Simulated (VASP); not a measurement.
# ScAl2P3 (P4mm) in VASP: a series of runs

Runs on ScAl2P3. Level: PBE. Tasks: single point, relaxation of cell and atoms.

All numbers are computed with VASP 6.6.1; they aren't measurements. Logs are shortened: lines on timing, memory, paths and dates and some standing lists are left out, and cuts for length are marked.

## 1. The cell of the first run

The structure is tetragonal, space group P4mm (No. 99). The conventional cell has a = 3.680 Å, b = 3.680 Å, c = 8.432 Å, α = 90.00°, β = 90.00°, γ = 90.00°. Sc (site symmetry 4mm) has 5 P at 2.54 to 2.70 Å and 4 Al at 3.26 Å within 3.3 Å. Within 3.0 Å of Al (site symmetry 4mm) lie 5 P at 2.27 to 2.47 Å. Within 3.5 Å of Al (site symmetry 4mm) lie 4 P at 2.66 Å and 4 Sc at 3.26 Å. P (site symmetry 4mm) has 5 Al at 2.27 to 2.66 Å and 1 Sc at 2.54 Å within 3.0 Å. P (site symmetry 2mm) has 2 Al at 2.47 Å and 4 P at 2.60 Å and 2 Sc at 2.70 Å within 3.3 Å.

The cell was generated, and may not be a known phase.

## 2. Single point, PBE

INCAR

```
PREC = Accurate ; ENCUT = 520
EDIFF = 1E-6 ; ISMEAR = 0
SIGMA = 0.1 ; LREAL = F
LASPH = T ; NELM = 60
ALGO = Normal ; ISIF = 2
LWAVE = F ; LCHARG = F
GGA = PE ; NBANDS = 25
```

KPOINTS

```
regular mesh
0
Gamma
  4 4 2
```

POSCAR

```
ScAl2P3
1.0
    3.6799219895      0.0000000000      0.0000000000
    0.0000000000      3.6799219895      0.0000000000
    0.0000000000      0.0000000000      8.4322602619
Sc Al P
1 2 3
Direct
    0.0000000000      0.0000000000      0.8495298045
    0.0000000000      0.0000000000      0.2791891239
    0.5000000000      0.5000000000      0.6158494495
    0.0000000000      0.0000000000      0.5487322608
    0.0000000000      0.5000000000      0.0845850507
    0.5000000000      0.0000000000      0.0845850507
```

Potentials or basis: VASP PAW PBE potentials, release 64 (Sc_sv, Al, P).

On the command line:

```sh
$ cat potpaw_PBE.64/Sc_sv/POTCAR potpaw_PBE.64/Al/POTCAR potpaw_PBE.64/P/POTCAR > POTCAR
$ mpirun -np 1 vasp_std > vasp.out
```

OUTCAR:

```text
PREC = Accurate
   ENCUT = 520
   EDIFF = 1E-6
   ISMEAR = 0
   LREAL = F
   LASPH = T
   NELM = 60
   ISIF = 2
   GGA = PE

 ion  position               nearest neighbor table
   1  0.000  0.000  0.850-   4 2.54   5 2.70   6 2.70   5 2.70   6 2.70   3 3.26   3 3.26   3 3.26
                             3 3.26
   2  0.000  0.000  0.279-   4 2.27   5 2.47   6 2.47   5 2.47   6 2.47
   3  0.500  0.500  0.616-   4 2.66   4 2.66   4 2.66   4 2.66   1 3.26   1 3.26   1 3.26   1 3.26

   4  0.000  0.000  0.549-   2 2.27   1 2.54   3 2.66   3 2.66   3 2.66   3 2.66
   5  0.000  0.500  0.085-   2 2.47   2 2.47   6 2.60   6 2.60   6 2.60   6 2.60   1 2.70   1 2.70

   6  0.500  0.000  0.085-   2 2.47   2 2.47   5 2.60   5 2.60   5 2.60   5 2.60   1 2.70   1 2.70

  LATTYP: Found a simple tetragonal cell.
 ALAT       =     3.6799219895
 C/A-ratio  =     2.2914236459

  Lattice vectors:

 A1 = (   3.6799219895,   0.0000000000,   0.0000000000)
 A2 = (   0.0000000000,   3.6799219895,   0.0000000000)
 A3 = (   0.0000000000,   0.0000000000,   8.4322602619)

Analysis of symmetry for initial positions (statically):
=====================================================================
 Subroutine PRICEL returns:
 Original cell was already a primitive cell.

 Routine SETGRP: Setting up the symmetry group for a
 simple tetragonal supercell.

 Subroutine GETGRP returns: Found  8 space group operations
 (whereof  8 operations were pure point group operations)
 out of a pool of 16 trial point group operations.

The static configuration has the point symmetry C_4v.

Analysis of symmetry for dynamics (positions and initial velocities):
=====================================================================
 Subroutine PRICEL returns:
 Original cell was already a primitive cell.

 Routine SETGRP: Setting up the symmetry group for a
 simple tetragonal supercell.

 Subroutine GETGRP returns: Found  8 space group operations
 (whereof  8 operations were pure point group operations)
 out of a pool of 16 trial point group operations.

The dynamic configuration has the point symmetry C_4v.

 Subroutine INISYM returns: Found  8 space group operations
 (whereof  8 operations are pure point group operations),
 and found     1 'primitive' translations

----------------------------------------------------------------------------------------

                                     Primitive cell

  volume of cell :     114.1882

  direct lattice vectors                    reciprocal lattice vectors
     3.679921989  0.000000000  0.000000000     0.271744891  0.000000000  0.000000000
     0.000000000  3.679921989  0.000000000     0.000000000  0.271744891  0.000000000
     0.000000000  0.000000000  8.432260262     0.000000000  0.000000000  0.118592165

  length of vectors
     3.679921989  3.679921989  8.432260262     0.271744891  0.271744891  0.118592165

  position of ions in fractional coordinates (direct lattice)
     0.000000000  0.000000000  0.849529805
     0.000000000  0.000000000  0.279189124
     0.500000000  0.500000000  0.615849449
     0.000000000  0.000000000  0.548732261
     0.000000000  0.500000000  0.084585051
     0.500000000  0.000000000  0.084585051

  ion indices of the primitive-cell ions
   primitive index   ion index
                 1           1
                 2           2
                 3           3
                 4           4
                 5           5
                 6           6

----------------------------------------------------------------------------------------

 KPOINTS: regular mesh

Automatic generation of k-mesh.
 Grid dimensions read from file:
 generate k-points for:    4    4    2

 Generating k-lattice:

  Cartesian coordinates                     Fractional coordinates (reciprocal lattice)
     0.067936223  0.000000000  0.000000000     0.250000000  0.000000000  0.000000000
     0.000000000  0.067936223  0.000000000     0.000000000  0.250000000  0.000000000
     0.000000000  0.000000000  0.059296082     0.000000000  0.000000000  0.500000000

  Length of vectors
     0.067936223  0.067936223  0.059296082

  Shift w.r.t. Gamma in fractional coordinates (k-lattice)
     0.000000000  0.000000000  0.000000000

 Subroutine IBZKPT returns following result:
 ===========================================

 Found     12 irreducible k-points:

 Following reciprocal coordinates:
            Coordinates               Weight
  0.000000  0.000000  0.000000      1.000000
  0.250000  0.000000  0.000000      4.000000
  0.500000  0.000000  0.000000      2.000000
  0.250000  0.250000  0.000000      4.000000
  0.500000  0.250000  0.000000      4.000000
  0.500000  0.500000  0.000000      1.000000
  0.000000  0.000000  0.500000      1.000000
  0.250000  0.000000  0.500000      4.000000
  0.500000  0.000000  0.500000      2.000000
  0.250000  0.250000  0.500000      4.000000
  0.500000  0.250000  0.500000      4.000000
  0.500000  0.500000  0.500000      1.000000
   k-points           NKPTS =     12   k-points in BZ     NKDIM =     12   number of bands    NBANDS=     25
   number of dos      NEDOS =    301   number of ions     NIONS =      6
   total plane-waves  NPLWV =  50176
   dimension x,y,z NGX =    28 NGY =   28 NGZ =   64
   dimension x,y,z NGXF=    56 NGYF=   56 NGZF=  128
   ions per type =               1   2   3
   NGX,Y,Z   is equivalent  to a cutoff of  12.65, 12.65, 12.62 a.u.
   NGXF,Y,Z  is equivalent  to a cutoff of  25.30, 25.30, 25.24 a.u.
 SYSTEM =  unknown system
   PREC   = accura    normal or accurate (medium, high low for compatibility)
   ISTART =      0    job   : 0-new  1-cont  2-samecut
   ICHARG =      2    charge: 1-file 2-atom 10-const
   ISPIN  =      1    spin polarized calculation?
   LNONCOLLINEAR =      F non collinear calculations
   LSORBIT =      F    spin-orbit coupling
   LASPH  =      T    aspherical Exc in radial PAW
   ENCUT  =  520.0 eV  38.22 Ry    6.18 a.u.   6.84  6.84 15.68*2*pi/ulx,y,z
   NELM   =     60;   NELMIN=  2; NELMDL= -5     # of ELM steps
   EDIFF  = 0.1E-05   stopping-criterion for ELM
   LREAL  =      F    real-space projection
[... 7 lines left out ...]
   TEBEG  =    0.0;   TEEND  =   0.0 temperature during run
   PSTRESS=    0.0 pullay stress
   NELECT =      32.0000    total number of electrons
   NUPDOWN=      -1.0000    fix difference up-down
   EMIN   =  10.00;   EMAX   =-10.00  energy-range for DOS
   EFERMI =   0.00;   METHOD = LEGACY
   ISMEAR =     0;   SIGMA  =   0.10  broadening in eV -4-tet -1-fermi 0-gaus
   EFERMI_NEDOS =   21; number of points for ismear=-14 and -15
   IALGO  =     38    algorithm
   IMIX   =      4    mixing-type and parameters
     AMIX     =   0.40;   BMIX     =  1.00
     AMIX_MAG =   1.60;   BMIX_MAG =  1.00
  volume/ion in A,a.u.               =      19.03       128.43
  Fermi-wavevector in a.u.,A,eV,Ry     =   1.071316  2.024494 15.615662  1.147719
  Thomas-Fermi vector in A             =   2.207053
   LORBIT       =      0    0 simple, 1 ext, 2 COOP (PROOUT), +10 PAW based schemes
   GGA     = PE    functional components
   LHFCALC =     F    Hartree Fock is set to
   AEXX    =    0.0000 exact exchange contribution
   IVDW    =     0    specifies the selected vdW correction
   LEPSILON=     F    determine dielectric tensor
   LRPA    =     F    only Hartree local field effects (RPA)
 non-spin polarized calculation
 Gauss-broadening in eV      SIGMA  =   0.10
  energy-cutoff  :      520.00
  volume of cell :      114.19
 maximum number of plane-waves:      3100
 NGX is ok and might be reduce to    28

 number of electron      32.0000003 magnetization

 Free energy of the ion-electron system (eV)
  ---------------------------------------------------
  ext. energy  EPLUGINS =         0.00000000
  ---------------------------------------------------
  free energy    TOTEN  =       -31.02163659 eV

  energy without entropy =      -31.00953447  energy(sigma->0) =      -31.01558553

 E-fermi :   6.5683     XC(G=0):  -9.9307

 val. band max:        6.5120667831   @ k =   0.0000   0.0000   0.0000
 cond. band min:       6.5961006768   @ k =   0.2500   0.0000   0.5000
 fundamental gap:      0.0840338937
 Fermi energy:         6.5683471252

 k-point     1 :       0.0000    0.0000    0.0000
  band No.  band energies     occupation
      1     -43.3321      2.00000
      2     -22.0370      2.00000
      3     -21.9511      2.00000
      4     -21.9511      2.00000
      5      -8.1016      2.00000
      6      -5.4496      2.00000
[... 17 lines left out ...]
     24       9.4980      0.00000
     25      10.3467      0.00000

 k-point     2 :       0.2500    0.0000    0.0000
  band No.  band energies     occupation
      1     -43.3299      2.00000
      2     -22.0316      2.00000
      3     -21.9860      2.00000
      4     -21.9484      2.00000
      5      -7.4936      2.00000
      6      -5.0297      2.00000
[... 17 lines left out ...]
     24       9.6560      0.00000
     25      10.7382      0.00000

 k-point     3 :       0.5000    0.0000    0.0000
  band No.  band energies     occupation
      1     -43.3277      2.00000
      2     -22.0259      2.00000
      3     -22.0209      2.00000
      4     -21.9456      2.00000
      5      -5.9940      2.00000
      6      -5.3496      2.00000
[... 216 lines left out ...]
 k-point    11 :       0.5000    0.2500    0.5000
  band No.  band energies     occupation
      1     -43.3255      2.00000
      2     -22.0208      2.00000
      3     -22.0172      2.00000
      4     -21.9795      2.00000
      5      -5.3929      2.00000
      6      -4.9227      2.00000
[... 17 lines left out ...]
     24      10.3337      0.00000
     25      10.6965      0.00000

 k-point    12 :       0.5000    0.5000    0.5000
  band No.  band energies     occupation
      1     -43.3234      2.00000
      2     -22.0155      2.00000
      3     -22.0135      2.00000
      4     -22.0135      2.00000
      5      -4.3141      2.00000
      6      -4.3141      2.00000
[... 17 lines left out ...]
     24       9.8423      0.00000
     25      11.4815      0.00000

------------------------ aborting loop because EDIFF is reached ----------------------------------------

  FORCE on cell =-STRESS in cart. coord.  units (eV):
  Direction    XX          YY          ZZ          XY          YZ          ZX
  --------------------------------------------------------------------------------------
  -------------------------------------------------------------------------------------
  Total       -0.0628214     -0.0628214      0.0961649      0.0000000      0.0000000     -0.0000000
  in kB       -0.8814490     -0.8814490      1.3492922      0.0000000      0.0000000     -0.0000000
  external PRESSURE =      -0.1378686 kB  Pullay stress =       0.0000000 kB

 VOLUME and BASIS-vectors are now :
 -----------------------------------------------------------------------------
  energy-cutoff  :      520.00
  volume of cell :      114.19
      direct lattice vectors                 reciprocal lattice vectors
     3.679921989  0.000000000  0.000000000     0.271744891  0.000000000  0.000000000
     0.000000000  3.679921989  0.000000000     0.000000000  0.271744891  0.000000000
     0.000000000  0.000000000  8.432260262     0.000000000  0.000000000  0.118592165

 POSITION                                       TOTAL-FORCE (eV/Angst)
 -----------------------------------------------------------------------------------
      0.00000      0.00000      7.16346         0.000000     -0.000000     -0.025599
      0.00000      0.00000      2.35420        -0.000000      0.000000     -0.016452
      1.83996      1.83996      5.19300        -0.000000      0.000000     -0.009851
      0.00000      0.00000      4.62705        -0.000000      0.000000      0.010048
      0.00000      1.83996      0.71324        -0.000000      0.000000      0.020927
      1.83996      0.00000      0.71324        -0.000000      0.000000      0.020927
 -----------------------------------------------------------------------------------
    total drift:                               -0.000000     -0.000000     -0.000513

  FREE ENERGIE OF THE ION-ELECTRON SYSTEM (eV)
  ---------------------------------------------------
  free  energy   TOTEN  =       -31.0216365855 eV

  energy  without entropy=      -31.0095344657  energy(sigma->0) =      -31.01558553
```

Run time: 26 s. Hardware: 1 thread of Intel Xeon Platinum 8375C at 2.90GHz (Ice Lake), shared host; peak memory 0.22 GiB.

Results:

```
Free energy            : -31.0216 eV
Pressure               : 0.0 GPa
Largest force          : 0.026 eV/Å
Band gap on the k mesh : zero (bands 16 and 17 overlap by 0.63 eV)
```

Forces on the atoms (eV/Å):
```
Sc   0.000  0.000 -0.026
Al   0.000  0.000 -0.016
Al   0.000  0.000 -0.010
P    0.000  0.000  0.010
P    0.000  0.000  0.021
P    0.000  0.000  0.021
```

Stress tensor (GPa, compression positive):
```
-0.09  0.00  0.00
 0.00 -0.09  0.00
 0.00  0.00  0.13
```

Levels at points of the mesh, in eV from the Fermi level:
| k point | band 13 | band 14 | band 15 | band 16 | band 17 | band 18 | band 19 | band 20 |
| --- | --- | --- | --- | --- | --- | --- | --- | --- |
| (0.00, 0.00, 0.00) | -2.11 | -2.11 | -1.34 | -0.06 | 0.65 | 1.70 | 1.70 | 1.89 |
| (0.50, 0.00, 0.00) | -1.87 | -1.87 | -1.22 | -1.20 | -0.28 | -0.07 | 1.46 | 1.71 |
| (0.50, 0.50, 0.00) | -3.52 | -3.52 | -3.34 | -0.62 | 0.48 | 0.48 | 0.51 | 2.49 |
| (0.00, 0.00, 0.50) | -2.04 | -1.76 | -1.38 | -0.22 | 0.91 | 1.24 | 1.24 | 1.46 |
| (0.50, 0.00, 0.50) | -1.96 | -1.87 | -1.58 | -1.08 | -0.35 | 0.30 | 1.41 | 1.73 |
| (0.50, 0.50, 0.50) | -3.59 | -3.59 | -3.43 | -0.52 | -0.11 | 0.67 | 0.67 | 2.04 |

Caveat: the k points lie up to 0.43 Å⁻¹ apart, too coarse for converged energies and pressures of a metal.

(Continued in part 2 of 3.)

The gap in the log of VASP goes by the Fermi energy; the results here count the filled bands.